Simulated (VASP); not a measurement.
Set up this calculation in VASP 6.6.1, as the native input.

```
Task                   : single point
Functional             : PBEsol
Potentials or basis    : VASP PAW PBE potentials, release 64 (Zn)
Cutoff                 : 500 eV
k mesh                 : 9 × 9 × 9
Occupations            : methfessel-paxton, width 0.1 eV
Spin                   : no spin polarisation
Dipole correction      : no
Further INCAR settings : ALGO = Normal; EDIFF = 1e-06; NBANDS = 12
```

The structure of Zn lies in POSCAR:

```
Zn
1.0
    0.0000000000      1.9217174159      1.9217174159
    1.9217174159      0.0000000000      1.9217174159
    1.9217174159      1.9217174159      0.0000000000
Zn
1
Direct
    0.0000000000      0.0000000000      0.0000000000
```

This isn't the form of Zn at room conditions, which is hcp.

These files were run (other wordings do the same):

INCAR

```
PREC = Accurate
ENCUT = 500
EDIFF = 1E-6
ISMEAR = 1
SIGMA = 0.1
LREAL = F
LASPH = T
NELM = 120
ALGO = Normal
ISIF = 2
LWAVE = F
LCHARG = F
GGA = PS
NBANDS = 12
GGA_COMPAT = F
```

KPOINTS

```
Automatic mesh
0
Gamma
  9 9 9
```

Potentials or basis: VASP PAW PBE potentials, release 64 (Zn).

Run with:

```bash
$ cat potpaw_PBE.64/Zn/POTCAR > POTCAR
$ mpirun -np 1 vasp_std > vasp.out
```

Results of the run:

```
Pressure               : 0.4 GPa
Band gap on the k mesh : zero (bands 6 and 7 overlap by 1.54 eV)
```

Caveat: the PAW data sets were made with another functional, which shifts forces and pressure a little.

Run time: 5.4 s on 1 thread of Intel(R) Xeon(R) Processor (Emerald Rapids), on a shared host, peak memory 0.12 GiB.
